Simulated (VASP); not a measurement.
Wanted: the native input for a VASP 6.6.1 run.

```
Task                   : single point
Functional             : PBE
Potentials or basis    : VASP PAW PBE potentials, release 64 (Si, C)
Cutoff                 : 520 eV
k mesh                 : 4 × 4 × 6
Occupations            : gaussian, width 0.1 eV
Spin                   : no spin polarisation
Dipole correction      : no
Further INCAR settings : ALGO = Normal; EDIFF = 1e-06; NBANDS = 31
```

The structure of Si2C3 lies in POSCAR:

```
Si2C3
1.0
    6.5504809100      0.0000000000      0.0000000000
    0.0000000000      6.5504809100      0.0000000000
    0.0000000000      0.0000000000      3.6712788900
Si C
4 6
Direct
    0.1090464300      0.6090464300      0.0000000000
    0.3909535700      0.1090464300      0.0000000000
    0.6090464300      0.8909535700      0.0000000000
    0.8909535700      0.3909535700      0.0000000000
    0.1759473900      0.3240526100      0.5000000000
    0.3240526100      0.8240526100      0.5000000000
    0.8240526100      0.6759473900      0.5000000000
    0.6759473900      0.1759473900      0.5000000000
    0.0000000000      0.0000000000      0.0000000000
    0.5000000000      0.5000000000      0.0000000000
```

The cell was generated, and may not be a known phase.

These files were run (other wordings do the same):

INCAR

```
PREC     = Accurate       # precision mode
ENCUT    = 520            # plane-wave cutoff, eV
EDIFF    = 1E-6           # SCF threshold, eV
ISMEAR   = 0              # smearing method
SIGMA    = 0.1            # smearing width, eV
LREAL    = False          # projectors in reciprocal space
LASPH    = True           # aspherical terms in the spheres
NELM     = 60             # most SCF steps
ALGO     = Normal         # electronic algorithm
ISIF     = 2              # what is computed and relaxed
LWAVE    = False          # write WAVECAR
LCHARG   = False          # write CHGCAR
GGA      = PE             # functional
NBANDS   = 31             # bands
```

KPOINTS

```
Automatic mesh
0
Gamma
  4 4 6
```

Potentials or basis: VASP PAW PBE potentials, release 64 (Si, C).

The run is started by

```console
$ cat potpaw_PBE.64/Si/POTCAR potpaw_PBE.64/C/POTCAR > POTCAR
$ mpirun -np 1 vasp_std > vasp.out
```

It gave:

```json
{
 "Pressure": "-18.7 GPa",
 "Largest force": "6.694 eV/Å",
 "Band gap on the k mesh": "zero (bands 20 and 21 overlap by 0.80 eV)"
}
```

Caveat: the stress differs along the axes, from -27 to -15 GPa; semilocal functionals underestimate gaps, and a narrow one can read as zero; forces of over 1 eV/Å act on the atoms, so gaps and moduli don't describe the material at rest.

It took 65 s on 1 thread of Intel(R) Xeon(R) 6975P-C (Granite Rapids) (shared host), peak memory 0.28 GiB.
